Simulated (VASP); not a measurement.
# MgO (Fm-3m) in VASP: further runs

Runs on MgO. Level: PBE. Tasks: single point.

Everything below comes from runs of VASP 6.6.1. Logs are shortened: lines on timing, memory, paths and dates and some standing lists are left out, and cuts for length are marked.

**The experiment to reproduce.**

From “Electronic structure of alkaline earth and post-transition metal oxides”, 2009, arxiv:0908.1581, for a bulk crystal of MgO: band gap 7.83 eV.

The runs below are set against these values where they give the same quantity.

## 1. The cell of the first run

It takes space group Fm-3m (No. 225, cubic). Conventional cell: a = 4.257 Å, b = 4.257 Å, c = 4.257 Å, α = 90.00°, β = 90.00°, γ = 90.00°. Within 2.8 Å of Mg (site symmetry m-3m) lie 6 O at 2.13 Å. Within 2.8 Å of O (site symmetry m-3m) lie 6 Mg at 2.13 Å.

## 2. Single point, PBE

Contents of INCAR:

```
SYSTEM = MgO
  PREC = Accurate
  ENCUT = 840
  EDIFF = 1E-6
  ISMEAR = 0
  SIGMA = 0.01
  LREAL = .False.
  LASPH = .True.
  NELM = 120
  ALGO = Normal
  ISIF = 2
  LWAVE = .False.
  LCHARG = .False.
  GGA = PE
  NBANDS = 15
  GGA_COMPAT = .False.
```

Contents of KPOINTS:

```
regular mesh
0
Gamma
  9 9 9
  0 0 0
```

Contents of POSCAR:

```
MgO
1.0
    0.0000000000      2.1285000000      2.1285000000
    2.1285000000      0.0000000000      2.1285000000
    2.1285000000      2.1285000000      0.0000000000
Mg O
1 1
Direct
    0.0000000000      0.0000000000      0.0000000000
    0.5000000000      0.5000000000      0.5000000000
```

Potentials or basis: VASP PAW PBE potentials, release 64 (Mg_sv, O).

The run is started by

```sh
> cat potpaw_PBE.64/Mg_sv/POTCAR potpaw_PBE.64/O/POTCAR > POTCAR
> mpirun -np 1 vasp_std > vasp.out
```

OUTCAR:

```text
SYSTEM = MgO
   PREC = Accurate
   ENCUT = 840
   EDIFF = 1E-6
   ISMEAR = 0
   LREAL = .False.
   LASPH = .True.
   NELM = 120
   ISIF = 2
   GGA = PE

 ion  position               nearest neighbor table
   1  0.000  0.000  0.000-
   2  0.500  0.500  0.500-

  LATTYP: Found a face centered cubic cell.
 ALAT       =     4.2570000000

  Lattice vectors:

 A1 = (   0.0000000000,   2.1285000000,   2.1285000000)
 A2 = (   2.1285000000,   0.0000000000,   2.1285000000)
 A3 = (   2.1285000000,   2.1285000000,   0.0000000000)

Analysis of symmetry for initial positions (statically):
=====================================================================
 Subroutine PRICEL returns:
 Original cell was already a primitive cell.

 Routine SETGRP: Setting up the symmetry group for a
 face centered cubic supercell.

 Subroutine GETGRP returns: Found 48 space group operations
 (whereof 48 operations were pure point group operations)
 out of a pool of 48 trial point group operations.

The static configuration has the point symmetry O_h .

Analysis of symmetry for dynamics (positions and initial velocities):
=====================================================================
 Subroutine PRICEL returns:
 Original cell was already a primitive cell.

 Routine SETGRP: Setting up the symmetry group for a
 face centered cubic supercell.

 Subroutine GETGRP returns: Found 48 space group operations
 (whereof 48 operations were pure point group operations)
 out of a pool of 48 trial point group operations.

The dynamic configuration has the point symmetry O_h .

 Subroutine INISYM returns: Found 48 space group operations
 (whereof 48 operations are pure point group operations),
 and found     1 'primitive' translations

----------------------------------------------------------------------------------------

                                     Primitive cell

  volume of cell :      19.2864

  direct lattice vectors                    reciprocal lattice vectors
     0.000000000  2.128500000  2.128500000    -0.234907212  0.234907212  0.234907212
     2.128500000  0.000000000  2.128500000     0.234907212 -0.234907212  0.234907212
     2.128500000  2.128500000  0.000000000     0.234907212  0.234907212 -0.234907212

  length of vectors
     3.010153568  3.010153568  3.010153568     0.406871226  0.406871226  0.406871226

  position of ions in fractional coordinates (direct lattice)
     0.000000000  0.000000000  0.000000000
     0.500000000  0.500000000  0.500000000

  ion indices of the primitive-cell ions
   primitive index   ion index
                 1           1
                 2           2

----------------------------------------------------------------------------------------

 KPOINTS: regular mesh

Automatic generation of k-mesh.
 Grid dimensions read from file:
 generate k-points for:    9    9    9

 Generating k-lattice:

  Cartesian coordinates                     Fractional coordinates (reciprocal lattice)
    -0.026100801  0.026100801  0.026100801     0.111111111  0.000000000  0.000000000
     0.026100801 -0.026100801  0.026100801     0.000000000  0.111111111  0.000000000
     0.026100801  0.026100801 -0.026100801     0.000000000  0.000000000  0.111111111

  Length of vectors
     0.045207914  0.045207914  0.045207914

  Shift w.r.t. Gamma in fractional coordinates (k-lattice)
     0.000000000  0.000000000  0.000000000

 Subroutine IBZKPT returns following result:
 ===========================================

 Found     35 irreducible k-points:

 Following reciprocal coordinates:
            Coordinates               Weight
  0.000000  0.000000  0.000000      1.000000
  0.111111  0.000000  0.000000      8.000000
  0.222222  0.000000  0.000000      8.000000
  0.333333  0.000000  0.000000      8.000000
  0.444444  0.000000  0.000000      8.000000
  0.111111  0.111111  0.000000      6.000000
[... 16 lines left out ...]
 -0.333333  0.333333  0.000000     12.000000
  0.444444  0.444444  0.000000      6.000000
 [... further k-points ...]
   k-points           NKPTS =     35   k-points in BZ     NKDIM =     35   number of bands    NBANDS=     15
   number of dos      NEDOS =    301   number of ions     NIONS =      2
   total plane-waves  NPLWV =  21952
   dimension x,y,z NGX =    28 NGY =   28 NGZ =   28
   dimension x,y,z NGXF=    56 NGYF=   56 NGZF=   56
   ions per type =               1   1
   NGX,Y,Z   is equivalent  to a cutoff of  15.46, 15.46, 15.46 a.u.
   NGXF,Y,Z  is equivalent  to a cutoff of  30.93, 30.93, 30.93 a.u.
 SYSTEM =  MgO
   PREC   = accura    normal or accurate (medium, high low for compatibility)
   ISTART =      0    job   : 0-new  1-cont  2-samecut
   ICHARG =      2    charge: 1-file 2-atom 10-const
   ISPIN  =      1    spin polarized calculation?
   LNONCOLLINEAR =      F non collinear calculations
   LSORBIT =      F    spin-orbit coupling
   LASPH  =      T    aspherical Exc in radial PAW
   ENCUT  =  840.0 eV  61.74 Ry    7.86 a.u.   7.11  7.11  7.11*2*pi/ulx,y,z
   NELM   =    120;   NELMIN=  2; NELMDL= -5     # of ELM steps
   EDIFF  = 0.1E-05   stopping-criterion for ELM
   LREAL  =      F    real-space projection
   EDIFFG = 0.1E-04   stopping-criterion for IOM
   NSW    =      0    number of steps for IOM
   IBRION =     -1    ionic relax: 0-MD 1-quasi-New 2-CG
   NFREE  =      0    steps in history (QN), initial steepest desc. (CG)
   ISIF   =      2    stress and relaxation
   ISYM   =      2    0-nonsym 1-usesym 2-fastsym
   POTIM  = 0.5000    time-step for ionic-motion
   TEBEG  =    0.0;   TEEND  =   0.0 temperature during run
   PSTRESS=    0.0 pullay stress
   NELECT =      16.0000    total number of electrons
   NUPDOWN=      -1.0000    fix difference up-down
   EMIN   =  10.00;   EMAX   =-10.00  energy-range for DOS
   EFERMI =   0.00;   METHOD = LEGACY
   ISMEAR =     0;   SIGMA  =   0.01  broadening in eV -4-tet -1-fermi 0-gaus
   EFERMI_NEDOS =   21; number of points for ismear=-14 and -15
   IALGO  =     38    algorithm
   IMIX   =      4    mixing-type and parameters
     AMIX     =   0.40;   BMIX     =  1.00
     AMIX_MAG =   1.60;   BMIX_MAG =  1.00
  volume/ion in A,a.u.               =       9.64        65.08
  Fermi-wavevector in a.u.,A,eV,Ry     =   1.538265  2.906899 32.194913  2.366259
  Thomas-Fermi vector in A             =   2.644658
   LORBIT       =      0    0 simple, 1 ext, 2 COOP (PROOUT), +10 PAW based schemes
   GGA     = PE    functional components
   LHFCALC =     F    Hartree Fock is set to
   AEXX    =    0.0000 exact exchange contribution
   IVDW    =     0    specifies the selected vdW correction
   LEPSILON=     F    determine dielectric tensor
   LRPA    =     F    only Hartree local field effects (RPA)
 non-spin polarized calculation
 Gauss-broadening in eV      SIGMA  =   0.01
  energy-cutoff  :      840.00
  volume of cell :       19.29
 maximum number of plane-waves:      1075
   NGX = 15   NGY = 15   NGZ = 15

 number of electron      15.9999997 magnetization

 Free energy of the ion-electron system (eV)
  ---------------------------------------------------
  ext. energy  EPLUGINS =         0.00000000
  ---------------------------------------------------
  free energy    TOTEN  =       -11.88488721 eV

  energy without entropy =      -11.88488721  energy(sigma->0) =      -11.88488721

 E-fermi :   2.8217     XC(G=0): -11.2319

 val. band max:        2.6905465881   @ k =   0.0000   0.0000   0.0000
 cond. band min:       7.1275311453   @ k =   0.0000   0.0000   0.0000
 fundamental gap:      4.4369845573
 Fermi energy:         2.8216773380

 k-point     1 :       0.0000    0.0000    0.0000
  band No.  band energies     occupation
      1     -69.6894      2.00000
      2     -36.4178      2.00000
      3     -36.4178      2.00000
      4     -36.4178      2.00000
      5     -14.3992      2.00000
      6       2.6905      2.00000
      7       2.6905      2.00000
      8       2.6905      2.00000
      9       7.1275      0.00000
     10      18.3152      0.00000
     11      18.3152      0.00000
     12      18.3152      0.00000
     13      22.1448      0.00000
     14      23.8899      0.00000
     15      23.8899      0.00000

 k-point     2 :       0.1111    0.0000    0.0000
  band No.  band energies     occupation
      1     -69.6883      2.00000
      2     -36.4267      2.00000
      3     -36.4187      2.00000
      4     -36.4187      2.00000
      5     -14.2732      2.00000
      6       1.9182      2.00000
      7       2.6123      2.00000
      8       2.6123      2.00000
      9       7.8827      0.00000
     10      16.8822      0.00000
     11      18.5917      0.00000
     12      18.5917      0.00000
     13      23.0144      0.00000
     14      23.0144      0.00000
     15      23.9692      0.00000

 k-point     3 :       0.2222    0.0000    0.0000
  band No.  band energies     occupation
      1     -69.6863      2.00000
      2     -36.4494      2.00000
      3     -36.4211      2.00000
      4     -36.4211      2.00000
      5     -13.9364      2.00000
      6       0.4604      2.00000
      7       2.4215      2.00000
      8       2.4215      2.00000
      9       9.2116      0.00000
     10      15.3111      0.00000
     11      19.0534      0.00000
     12      19.0534      0.00000
     13      22.4159      0.00000
     14      22.4159      0.00000
     15      24.3871      0.00000
[... 343 lines left out ...]
 k-point    23 :      -0.3333    0.3333    0.0000
  band No.  band energies     occupation
      1     -69.6802      2.00000
      2     -36.4674      2.00000
      3     -36.4637      2.00000
      4     -36.4334      2.00000
      5     -12.9697      2.00000
      6      -0.4235      2.00000
      7      -0.2521      2.00000
      8       1.7347      2.00000
      9      12.7971      0.00000
     10      14.6444      0.00000
     11      14.8402      0.00000
     12      20.0671      0.00000
     13      21.1270      0.00000
     14      25.5551      0.00000
     15      29.6874      0.00000

 k-point    24 :       0.4444    0.4444    0.0000
  band No.  band energies     occupation
      1     -69.6798      2.00000
      2     -36.4808      2.00000
      3     -36.4425      2.00000
      4     -36.4425      2.00000
      5     -13.0014      2.00000
      6      -1.1711      2.00000
      7       1.4271      2.00000
      8       1.4271      2.00000
      9      11.8751      0.00000
     10      12.3270      0.00000
     11      15.4757      0.00000
     12      21.1205      0.00000
     13      21.1205      0.00000
     14      27.6341      0.00000
     15      28.7826      0.00000

 [... further k-points ...]
[... 5 lines left out ...]
  --------------------------------------------------------------------------------------
  -------------------------------------------------------------------------------------
  Total       -0.0353144     -0.0353144     -0.0353144      0.0000000      0.0000000     -0.0000000
  in kB       -2.9336684     -2.9336684     -2.9336684      0.0000000      0.0000000     -0.0000000
  external PRESSURE =      -2.9336684 kB  Pullay stress =       0.0000000 kB

 VOLUME and BASIS-vectors are now :
 -----------------------------------------------------------------------------
  energy-cutoff  :      840.00
  volume of cell :       19.29
      direct lattice vectors                 reciprocal lattice vectors
     0.000000000  2.128500000  2.128500000    -0.234907212  0.234907212  0.234907212
     2.128500000  0.000000000  2.128500000     0.234907212 -0.234907212  0.234907212
     2.128500000  2.128500000  0.000000000     0.234907212  0.234907212 -0.234907212

 POSITION                                       TOTAL-FORCE (eV/Angst)
 -----------------------------------------------------------------------------------
      0.00000      0.00000      0.00000         0.000000      0.000000      0.000000
      2.12850      2.12850      2.12850        -0.000000     -0.000000     -0.000000
 -----------------------------------------------------------------------------------
    total drift:                                0.000000      0.000000      0.000000

  FREE ENERGIE OF THE ION-ELECTRON SYSTEM (eV)
  ---------------------------------------------------
  free  energy   TOTEN  =       -11.8848872120 eV

  energy  without entropy=      -11.8848872120  energy(sigma->0) =      -11.88488721
```

It took 16 s on 1 thread of AMD EPYC 7R13 (Zen 3), shared host; peak memory 0.13 GiB.

What came out:

```
Free energy            : -11.8849 eV
Pressure               : -0.3 GPa
Band gap on the k mesh : 4.44 eV
```

(Part 1 of 2 ends here.)
